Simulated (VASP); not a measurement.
# Ta (P6_3/mmc) in VASP: a series of runs, part 2 of 2

VASP 6.6.1. The steps go on from the part before.

## 5. Relaxation of cell and atoms, PBE

This run uses another cell than the first one, of 18.32 Å³/atom.

INCAR reads:

```
SYSTEM = Ta
PREC = Accurate ; ENCUT = 500
EDIFF = 1E-7 ; ISMEAR = -1
SIGMA = 0.05 ; LREAL = .FALSE.
LASPH = .TRUE. ; NELM = 120
ALGO = Normal ; ISIF = 3
LWAVE = .FALSE. ; LCHARG = .FALSE.
GGA = PE ; IBRION = 2
NSW = 60 ; EDIFFG = -0.005
GGA_COMPAT = .FALSE. ; NELMIN = 4
```

KPOINTS reads:

```
regular mesh
0
G
  17 17 9
  0 0 0
```

POSCAR reads:

```
Ta
1.0
    2.9669564710      0.0000000000      0.0000000000
   -1.4834782355      2.5694596758      0.0000000000
    0.0000000000      0.0000000000      4.8064694830
Ta
2
Direct
    0.3333333333      0.6666666667      0.2500000000
    0.6666666667      0.3333333333      0.7500000000
```

Potentials or basis: VASP PAW PBE potentials, release 64 (Ta_pv).

The run is started by

```console
$ cat potpaw_PBE.64/Ta_pv/POTCAR > POTCAR
$ mpirun -np 1 vasp_std > vasp.out
```

OUTCAR:

```text
SYSTEM = Ta
   PREC = Accurate
   ENCUT = 500
   EDIFF = 1E-7
   ISMEAR = -1
   LREAL = .FALSE.
   LASPH = .TRUE.
   NELM = 120
   ISIF = 3
   GGA = PE
   IBRION = 2
   NSW = 60
   EDIFFG = -0.005
   NELMIN = 4

 ion  position               nearest neighbor table
   1  0.333  0.667  0.250-   2 2.95   2 2.95   2 2.95   2 2.95   2 2.95   2 2.95
   2  0.667  0.333  0.750-   1 2.95   1 2.95   1 2.95   1 2.95   1 2.95   1 2.95

  LATTYP: Found a hexagonal cell.
 ALAT       =     2.9669564710
 C/A-ratio  =     1.6200000000

  Lattice vectors:

 A1 = (   2.9669564710,   0.0000000000,   0.0000000000)
 A2 = (  -1.4834782355,   2.5694596758,   0.0000000000)
 A3 = (   0.0000000000,   0.0000000000,   4.8064694830)

Analysis of symmetry for initial positions (statically):
=====================================================================
 Subroutine PRICEL returns:
 Original cell was already a primitive cell.

 Routine SETGRP: Setting up the symmetry group for a
 hexagonal supercell.

 Subroutine GETGRP returns: Found 24 space group operations
 (whereof 12 operations were pure point group operations)
 out of a pool of 24 trial point group operations.

The static configuration has the point symmetry D_3d.
 The point group associated with its full space group is D_6h.

Analysis of symmetry for dynamics (positions and initial velocities):
=====================================================================
 Subroutine PRICEL returns:
 Original cell was already a primitive cell.

 Routine SETGRP: Setting up the symmetry group for a
 hexagonal supercell.

 Subroutine GETGRP returns: Found 24 space group operations
 (whereof 12 operations were pure point group operations)
 out of a pool of 24 trial point group operations.

The dynamic configuration has the point symmetry D_3d.
 The point group associated with its full space group is D_6h.

 Subroutine INISYM returns: Found 24 space group operations
 (whereof 12 operations are pure point group operations),
 and found     1 'primitive' translations

----------------------------------------------------------------------------------------

                                     Primitive cell

  volume of cell :      36.6420

  direct lattice vectors                    reciprocal lattice vectors
     2.966956471  0.000000000  0.000000000     0.337045727  0.194593441  0.000000000
    -1.483478236  2.569459676  0.000000000     0.000000000  0.389186882  0.000000000
     0.000000000  0.000000000  4.806469483     0.000000000  0.000000000  0.208052918

  length of vectors
     2.966956471  2.966956471  4.806469483     0.389186882  0.389186882  0.208052918

  position of ions in fractional coordinates (direct lattice)
     0.333333333  0.666666667  0.250000000
     0.666666667  0.333333333  0.750000000

  ion indices of the primitive-cell ions
   primitive index   ion index
                 1           1
                 2           2

----------------------------------------------------------------------------------------

 KPOINTS: regular mesh

Automatic generation of k-mesh.
 Grid dimensions read from file:
 generate k-points for:   17   17    9

[... 49 lines left out ...]
   dimension x,y,z NGXF=    48 NGYF=   48 NGZF=   72
   ions per type =               2
   NGX,Y,Z   is equivalent  to a cutoff of  13.45, 13.45, 12.45 a.u.
   NGXF,Y,Z  is equivalent  to a cutoff of  26.90, 26.90, 24.90 a.u.
 SYSTEM =  Ta
   PREC   = accura    normal or accurate (medium, high low for compatibility)
   ISTART =      0    job   : 0-new  1-cont  2-samecut
   ICHARG =      2    charge: 1-file 2-atom 10-const
   ISPIN  =      1    spin polarized calculation?
   LNONCOLLINEAR =      F non collinear calculations
   LSORBIT =      F    spin-orbit coupling
   LASPH  =      T    aspherical Exc in radial PAW
   ENCUT  =  500.0 eV  36.75 Ry    6.06 a.u.   5.41  5.41  8.76*2*pi/ulx,y,z
   NELM   =    120;   NELMIN=  4; NELMDL= -5     # of ELM steps
   EDIFF  = 0.1E-06   stopping-criterion for ELM
   LREAL  =      F    real-space projection
   EDIFFG = -.5E-02   stopping-criterion for IOM
   NSW    =     60    number of steps for IOM
   IBRION =      2    ionic relax: 0-MD 1-quasi-New 2-CG
   NFREE  =      1    steps in history (QN), initial steepest desc. (CG)
   ISIF   =      3    stress and relaxation
   ISYM   =      2    0-nonsym 1-usesym 2-fastsym
   POTIM  = 0.5000    time-step for ionic-motion
   TEBEG  =    0.0;   TEEND  =   0.0 temperature during run
   PSTRESS=    0.0 pullay stress
   NELECT =      22.0000    total number of electrons
   NUPDOWN=      -1.0000    fix difference up-down
   EMIN   =  10.00;   EMAX   =-10.00  energy-range for DOS
   EFERMI =   0.00;   METHOD = LEGACY
   ISMEAR =    -1;   SIGMA  =   0.05  broadening in eV -4-tet -1-fermi 0-gaus
   EFERMI_NEDOS =   21; number of points for ismear=-14 and -15
   IALGO  =     38    algorithm
   IMIX   =      4    mixing-type and parameters
     AMIX     =   0.40;   BMIX     =  1.00
     AMIX_MAG =   1.60;   BMIX_MAG =  1.00
  volume/ion in A,a.u.               =      18.32       123.64
  Fermi-wavevector in a.u.,A,eV,Ry     =   1.381092  2.609886 25.951965  1.907416
  Thomas-Fermi vector in A             =   2.505909
   LORBIT       =      0    0 simple, 1 ext, 2 COOP (PROOUT), +10 PAW based schemes
   GGA     = PE    functional components
   LHFCALC =     F    Hartree Fock is set to
   AEXX    =    0.0000 exact exchange contribution
   IVDW    =     0    specifies the selected vdW correction
   LEPSILON=     F    determine dielectric tensor
   LRPA    =     F    only Hartree local field effects (RPA)
 conjugate gradient relaxation of ions
 non-spin polarized calculation
  energy-cutoff  :      500.00
  volume of cell :       36.64
 maximum number of plane-waves:       966
 NGX is ok and might be reduce to    24

--------------------------------------- Ionic step        1  -------------------------------------------

 number of electron      21.9999999 magnetization

 Free energy of the ion-electron system (eV)
  ---------------------------------------------------
  ext. energy  EPLUGINS =         0.00000000
  ---------------------------------------------------
  free energy    TOTEN  =       -22.96639869 eV

  energy without entropy =      -22.94508831  energy(sigma->0) =      -22.95574350

------------------------ aborting loop because EDIFF is reached ----------------------------------------

  FORCE on cell =-STRESS in cart. coord.  units (eV):
  Direction    XX          YY          ZZ          XY          YZ          ZX
  --------------------------------------------------------------------------------------
  -------------------------------------------------------------------------------------
  Total        0.0662085      0.0662085      2.8738744      0.0000000      0.0000000      0.0000000
  in kB        2.8949770      2.8949770    125.6606208      0.0000000      0.0000000      0.0000000
  external PRESSURE =      43.8168583 kB  Pullay stress =       0.0000000 kB
[... 203 lines left out ...]
--------------------------------------- Ionic step        7  -------------------------------------------

 number of electron      22.0000000 magnetization

 Free energy of the ion-electron system (eV)
  ---------------------------------------------------
  ext. energy  EPLUGINS =         0.00000000
  ---------------------------------------------------
  free energy    TOTEN  =       -23.07799304 eV

  energy without entropy =      -23.05879576  energy(sigma->0) =      -23.06839440

 E-fermi :   5.5855     XC(G=0): -12.4038

 val. band max:        5.5792241212   @ k =   0.2941   0.0588   0.4444
 cond. band min:       5.5885896442   @ k =   0.2941   0.1765   0.2222
 fundamental gap:      0.0093655230
 Fermi energy:         5.5855403746

 k-point     1 :       0.0000    0.0000    0.0000
  band No.  band energies     occupation
      1     -28.9663      2.00000
      2     -28.1333      2.00000
      3     -28.0364      2.00000
      4     -28.0364      2.00000
      5     -27.9509      2.00000
      6     -27.9509      2.00000
      7      -2.5897      2.00000
      8       0.7034      2.00000
      9       5.0906      1.99990
     10       5.5223      1.55952
     11       6.1908      0.00001
     12       6.1908      0.00001
     13       6.7678      0.00000
     14       6.7678      0.00000
[... 401 lines left out ...]
      2     -28.6352      2.00000
      3     -28.6333      2.00000
      4     -28.2564      2.00000
      5     -28.1894      2.00000
      6     -28.1668      2.00000
      7       0.3745      2.00000
      8       3.2521      2.00000
      9       3.3425      2.00000
     10       3.8121      2.00000
     11       5.2062      1.99899
     12       5.7455      0.07841
     13       7.0247      0.00000
     14       7.1601      0.00000
     15       9.5203      0.00000

 [... further k-points ...]
[... 5 lines left out ...]
  --------------------------------------------------------------------------------------
  -------------------------------------------------------------------------------------
  Total        0.0019966      0.0019966      0.0007155      0.0000000      0.0000000      0.0000000
  in kB        0.0853367      0.0853367      0.0305805      0.0000000      0.0000000      0.0000000
  external PRESSURE =       0.0670846 kB  Pullay stress =       0.0000000 kB
[... 17 lines left out ...]
  FREE ENERGIE OF THE ION-ELECTRON SYSTEM (eV)
  ---------------------------------------------------
  free  energy   TOTEN  =       -23.0779930424 eV

  energy  without entropy=      -23.0587957558  energy(sigma->0) =      -23.06839440

 reached required accuracy - stopping structural energy minimisation
```

OSZICAR:

```text
N       E                     dE             d eps       ncg     rms          rms(c)
DAV:   1     0.159652453594E+03    0.15965E+03   -0.13033E+04  4958   0.148E+03
DAV:   2    -0.204556287870E+02   -0.18011E+03   -0.17868E+03  6119   0.389E+02
DAV:   3    -0.238726022065E+02   -0.34170E+01   -0.33397E+01  6497   0.511E+01
[... 71 lines left out ...]
DAV:   5    -0.230779945615E+02    0.16067E-05   -0.76804E-05  6007   0.823E-02    0.221E-02
DAV:   6    -0.230779933545E+02    0.12069E-05   -0.39112E-06  5986   0.187E-02    0.947E-03
DAV:   7    -0.230779931457E+02    0.20886E-06   -0.73098E-07  6120   0.784E-03    0.133E-03
DAV:   8    -0.230779930435E+02    0.10219E-06   -0.14172E-08  3014   0.109E-03    0.550E-04
DAV:   9    -0.230779930424E+02    0.10141E-08   -0.16526E-09  2762   0.413E-04
   7 F= -.23077993E+02 E0= -.23068394E+02  d E =-.233044E-02
```

CONTCAR:

```text
Ta
   1.00000000000000
     2.9018699076691181    0.0000000000000000    0.0000000000000000
    -1.4509349538345591    2.5130930585109983   -0.0000000000000000
    -0.0000000000000000    0.0000000000000000    5.1401302194086220
  Ta
     2
Direct
     0.3333333332999970    0.6666666667000030    0.2500000000000000
     0.6666666667000030    0.3333333332999970    0.7500000000000000

  0.00000000E+00  0.00000000E+00  0.00000000E+00
  0.00000000E+00  0.00000000E+00  0.00000000E+00
```

Wall time 8.5 min (1 thread of Intel Xeon 8259CL, shared host); peak memory 0.22 GiB.

Results:

| Item | Value |
| --- | --- |
| Free energy | -23.0780 eV |
| Relaxed volume | 18.74 Å³/atom |
| Relaxed cell | a = 2.902 Å, b = 2.902 Å, c = 5.140 Å, α = 90.00°, β = 90.00°, γ = 120.00° |
| Space group after relaxing (to 0.1 Å) | P6_3/mmc (No. 194) |
| Energy gained by relaxing | 55.8 meV/atom |
| Ionic steps | 7 |
| Pressure after relaxing | 0.0 GPa |
| Band gap on the k mesh | zero (bands 11 and 12 overlap by 1.78 eV) |

The path:
```csv
step,energy change (eV),largest force (eV/Å),pressure (GPa),volume (Å³)
1,0.0000,0.0000,4.38,36.64
2,-0.0513,0.0000,-8.46,39.31
3,-0.0662,0.0000,-4.82,38.44
4,-0.1033,0.0000,-0.40,37.63
5,-0.1093,0.0000,-1.72,37.84
6,-0.1099,0.0000,1.52,37.18
7,-0.1116,0.0000,0.01,37.49
```

Final structure:
```cif
data_structure
_symmetry_space_group_name_H-M 'P 1'
_symmetry_Int_Tables_number 1
_cell_length_a 2.9019
_cell_length_b 2.9019
_cell_length_c 5.1401
_cell_angle_alpha 90.000
_cell_angle_beta 90.000
_cell_angle_gamma 120.000
_cell_volume 37.49
loop_
_atom_site_label
_atom_site_type_symbol
_atom_site_fract_x
_atom_site_fract_y
_atom_site_fract_z
_atom_site_occupancy
Ta1 Ta 0.33333 0.66667 0.25000 1
Ta2 Ta 0.66667 0.33333 0.75000 1
```

Caveat: spin-orbit coupling is left out, which moves the levels of the heavy elements.

## 6. The runs side by side

```csv
task,cell,k mesh,gap on the mesh (eV),pressure (GPa)
single point,"a = 2.902, b = 2.902, c = 5.140 Å, angles 90.0, 90.0, 120.0°, 2 atoms",16 × 16 × 8,none,0.1
single point,"a = 2.902, b = 2.902, c = 5.140 Å, angles 90.0, 90.0, 120.0°, 2 atoms",17 × 17 × 9,none,0.1
relaxation of cell and atoms,"relaxed from a = 2.967, b = 2.967, c = 4.806 Å, angles 90.0, 90.0, 120.0°, 2 atoms",17 × 17 × 9,none,0.0
```

Alike in all rows: level PBE; potentials or basis VASP PAW PBE potentials, release 64 (Ta_pv); no spin polarisation; cutoff (eV) 500; smearing fermi-dirac 0.05 eV.

Caveats: spin-orbit coupling is left out, which moves the levels of the heavy elements.

Total energies depend on the potentials used, so only differences within one code and one set of settings carry meaning.
